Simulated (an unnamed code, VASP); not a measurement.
**HfTi3N4: VASP beside the unnamed code**

```
CELL_PARAMETERS angstrom
3.07378 0.00000 0.00000
0.00000 3.07378 0.00000
0.00000 0.00000 8.67570
ATOMIC_POSITIONS crystal
Hf 0.00000 0.00000 0.00000
Ti 0.50000 0.50000 0.26374
Ti 0.00000 0.00000 0.50000
Ti 0.50000 0.50000 0.73626
N 0.00000 0.00000 0.25579
N 0.50000 0.50000 0.50000
N 0.00000 0.00000 0.74421
N 0.50000 0.50000 0.00000
```

Alike in both runs: functional PBE; k mesh 12 × 12 × 6; occupations gaussian, width 0.1 eV; no spin polarisation.

The unnamed code relaxed the structure, and its values are those at the end. VASP's run is a single point on that final structure, the one shown.

|  | VASP | unnamed code |
| --- | --- | --- |
| version | VASP 6.6.1 | unnamed code |
| potentials or method | VASP PAW PBE potentials, release 64 (Hf_pv, Ti_sv, N) | scalar-relativistic, plane waves, PAW |
| plane-wave cutoff (eV) | 520 | 420 |
| valence electrons in the cell | 66 | 82 |

|  | VASP | unnamed code | unnamed code less VASP |
| --- | --- | --- | --- |
| gap on the k mesh at the Fermi level (eV) | none | none | - |
| pressure (GPa) | -0.4 | 0.0 | +0.39 |
| rms of the force components (eV/Å) | 0.023 | 0.003 | -0.0198 |

A gap of «none» marks a metal or a gap that the smearing closes. The functional is the same, so the differences come from potentials, cutoffs and numerics. VASP's potentials hold 66 valence electrons a cell and the unnamed code's 82, so a difference there can come from the potentials and not from the codes.

Spin-orbit coupling is off throughout.

Time and hardware:

- unnamed code: 123 s of wall time on 1 thread of an Arm Neoverse V1, started by `dft run input.yaml --threads 1 --pin off --max-ram 2560MiB --backend cpu --events-out ev --progress --plain --runs-dir out`.

Each run was timed once on a shared host, so it is rough. The unnamed code's time covers its whole relaxation, of 4 steps. The unnamed code was a development build.
